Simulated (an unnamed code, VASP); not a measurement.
## In8O11 in VASP and in the unnamed code

INCAR

```
  PREC = Accurate
  ENCUT = 600
  EDIFF = 1E-6
  ISMEAR = 0
  SIGMA = 0.02
  LREAL = F
  LASPH = T
  NELM = 120
  ALGO = Normal
  ISIF = 2
  LWAVE = F
  LCHARG = F
  GGA = PE
  NBANDS = 100
  GGA_COMPAT = F
  KPAR = 4
```

KPOINTS

```
regular mesh
0
Gamma
  6 6 4
```

Contents of POSCAR:

```
In8O11
1.0
   -2.8305030000     -4.7303330000     -0.0551140000
   -2.8336210000      1.6347240000      4.9108880000
   -5.6720400000      3.1037720000     -4.8592950000
In O
8 11
Direct
    0.5000159182      0.2105262736      0.1467601853
    0.0266912562      0.7189086938      0.6198126424
    0.4614225094      0.7694924245      0.3743275408
    0.0044828944      0.2907326874      0.8568648980
    0.5035957833      0.7876100147      0.8564126468
    0.9865209894      0.2630142491      0.3541051438
    0.5070393295      0.2151532002      0.6430382205
    0.9851659970      0.7123412900      0.1300224413
    0.3432939908      0.8490811395      0.1068439495
    0.8615069504      0.3572262437      0.5987848326
    0.8547294558      0.6463511124      0.8906004611
    0.3475302013      0.1607771780      0.4013210747
    0.3054166094      0.5010932898      0.7516362196
    0.7857039528      0.9863556548      0.2532780460
    0.6528925232      0.1487232975      0.9024409969
    0.1473300658      0.3579374811      0.1087741441
    0.6623880088      0.8598771385      0.6013123491
    0.7071390321      0.4993186068      0.2581349819
    0.2096259215      0.0033487642      0.7550666302
```

Input for the unnamed code:

```yaml
crystal:
  lattice:
    - [-2.830503, -4.730333, -0.055114]
    - [-2.833621, 1.634724, 4.910888]
    - [-5.67204, 3.103772, -4.859295]
  atoms:
    - { symbol: In, position: [0.5000159182, 0.2105262736, 0.1467601853] }
    - { symbol: In, position: [0.0266912562, 0.7189086938, 0.6198126424] }
    - { symbol: In, position: [0.4614225094, 0.7694924245, 0.3743275408] }
    - { symbol: In, position: [0.0044828944, 0.2907326874, 0.856864898] }
    - { symbol: In, position: [0.5035957833, 0.7876100147, 0.8564126468] }
    - { symbol: In, position: [0.9865209894, 0.2630142491, 0.3541051438] }
    - { symbol: In, position: [0.5070393295, 0.2151532002, 0.6430382205] }
    - { symbol: In, position: [0.985165997, 0.71234129, 0.1300224413] }
    - { symbol: O, position: [0.3432939908, 0.8490811395, 0.1068439495] }
    - { symbol: O, position: [0.8615069504, 0.3572262437, 0.5987848326] }
    - { symbol: O, position: [0.8547294558, 0.6463511124, 0.8906004611] }
    - { symbol: O, position: [0.3475302013, 0.160777178, 0.4013210747] }
    - { symbol: O, position: [0.3054166094, 0.5010932898, 0.7516362196] }
    - { symbol: O, position: [0.7857039528, 0.9863556548, 0.253278046] }
    - { symbol: O, position: [0.6528925232, 0.1487232975, 0.9024409969] }
    - { symbol: O, position: [0.1473300658, 0.3579374811, 0.1087741441] }
    - { symbol: O, position: [0.6623880088, 0.8598771385, 0.6013123491] }
    - { symbol: O, position: [0.7071390321, 0.4993186068, 0.2581349819] }
    - { symbol: O, position: [0.2096259215, 0.0033487642, 0.7550666302] }
basis:
  ecutwfc: 420
kpoints:
  mp_grid: { grid: [6, 6, 4] }
hamiltonian:
  xc: pbe
scf:
  occupations: { method: gaussian, width: 0.02 }
  n_extra_bands: 9
output:
  forces: true
  stress: true
  eigenvalues: true
  populations: true
  dos:
    method: { smearing: { sigma: 0.1, scheme: gaussian } }
    projected: true
    de: 0.02
  write_density: true
  write_potential: true
  elf: true
  volumetric_format: npy
```

Alike in both runs: task single point; functional PBE; k mesh 6 × 6 × 4; occupations gaussian, width 0.02 eV; no spin polarisation.

|  | VASP | unnamed code |
| --- | --- | --- |
| version | VASP 6.6.1 | unnamed code |
| potentials or method | VASP PAW PBE potentials, release 64 (In_d, O) | scalar-relativistic, plane waves, PAW |
| plane-wave cutoff (eV) | 600 | 420 |
| valence electrons in the cell | 170 | 170 |

```csv
,VASP,unnamed code,unnamed code less VASP
gap on the k mesh at the Fermi level (eV),0.64,0.65,+0.002
least direct gap on the mesh (eV),1.25,1.25,+0.003
pressure (GPa),0.3,0.0,-0.23
"traceless stress, the component that is largest in VASP (GPa)",0.12,0.06,-0.057
rms of the force components (eV/Å),0.013,0.014,+0.0006
```

Atom by atom the forces differ by 0.010 eV/Å (rms over components).

Run times:

|  | VASP | unnamed code |
| --- | --- | --- |
| wall time | not given | 58 s |
| run on | 4 cores (one MPI rank each) | 4 threads |
| processor | virtual AMD Turin | Intel Xeon 6975P-C (Granite Rapids) |
| launch command | `mpirun -np 4 vasp_std > vasp.out` | `dft run input.yaml --threads 4 --pin off --max-ram 9216MiB --backend cpu --events-out ev --progress --plain --runs-dir out` |

Each time is that of a single run on a host shared with other jobs, which can slow it. A run may also have computed things that aren't shown. The unnamed code was a development build.
